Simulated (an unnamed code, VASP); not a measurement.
Ta4Ti in VASP and in the unnamed code

```
Ti Ta
1.0
     8.19972    0.00000    0.00000
    -4.09986    7.10117    0.00000
     0.00000    0.00000    4.83309
Ti Ta
2 8
Direct
  0.33333 0.66667 0.00000
  0.66667 0.33333 0.00000
  0.00000 0.34077 0.50000
  0.65923 0.65924 0.50000
  0.34076 0.00000 0.50000
  0.00000 0.65923 0.50000
  0.34077 0.34076 0.50000
  0.65924 0.00000 0.50000
  0.33333 0.66667 0.50000
  0.66667 0.33333 0.50000
```

Alike in both runs: functional PBE; k mesh 3 × 3 × 4; occupations gaussian, width 0.1 eV; no spin polarisation.

The unnamed code relaxed the structure, and its values are those at the end. VASP's run is a single point on that final structure, the one shown.

|  | VASP | unnamed code |
| --- | --- | --- |
| version | VASP 6.6.1 | unnamed code |
| potentials or method | VASP PAW PBE potentials, release 64 (Ti_sv, Ta_pv) | scalar-relativistic, plane waves, PAW |
| plane-wave cutoff (eV) | 520 | 420 |
| valence electrons in the cell | 112 | 128 |

|  | VASP | unnamed code | unnamed code less VASP |
| --- | --- | --- | --- |
| gap on the k mesh at the Fermi level (eV) | none | none | - |
| pressure (GPa) | -0.1 | -0.2 | -0.10 |
| rms of the force components (eV/Å) | 0.006 | 0.003 | -0.0023 |

A gap of «none» marks a metal or a gap that the smearing closes. VASP's potentials hold 112 valence electrons a cell and the unnamed code's 128, so a difference there can come from the potentials and not from the codes.

Spin-orbit coupling is off throughout.

Cost of the runs:

|  | VASP | unnamed code |
| --- | --- | --- |
| wall time | not given | 283 s |
| run on | 1 core | 1 thread |
| processor | Intel Xeon Platinum 8488C (Sapphire Rapids) | AMD EPYC (Zen 3) |
| launch command | `mpirun -np 1 vasp_std > vasp.out` | `dft run input.yaml --threads 1 --pin off --max-ram 2560MiB --backend cpu --events-out ev --progress --plain --runs-dir out` |

Each run was timed once on a shared host, so it is rough. The unnamed code's time covers its whole relaxation, of 13 steps. The unnamed code was a development build. These times show the scale of the cost.
